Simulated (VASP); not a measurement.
Crystal: Si.

```
Si
1.0
     0.00000    2.71550    2.71550
     2.71550    0.00000    2.71550
     2.71550    2.71550    0.00000
Si
2
Direct
  0.00000 0.00000 0.00000
  0.25000 0.25000 0.25000
```

Base run:

| Item | Value |
| --- | --- |
| Program | VASP 6.6.1 |
| Functional | PBE |
| Potentials or basis | VASP PAW PBE potentials, release 64 (Si) |
| Cutoff | 400 eV |
| k mesh | 12 × 12 × 12 |
| Occupations | gaussian, width 0.01 eV |
| Spin | no spin polarisation |

Its results: band gap on the k mesh 0.57 eV (least direct gap 2.57 eV); pressure 1.9 GPa.

The run is repeated on the same cell with these changes: functional from PBE to LDA; potentials or basis from VASP PAW PBE potentials, release 64 (Si) to VASP PAW LDA potentials, release 64 (Si). What comes out?

Band gap on the k mesh 0.47 eV (least direct gap 2.52 eV); pressure -1.5 GPa.

A k mesh can miss the band edges.

Of two timed runs behind this (inputs of 2 atoms), the shorter took 19 s of wall time and the longer 22 s, on one MPI rank of Intel Xeon 8481C. Launch command: `mpirun -np 1 vasp_std > vasp.out`. The hosts were shared with other jobs.
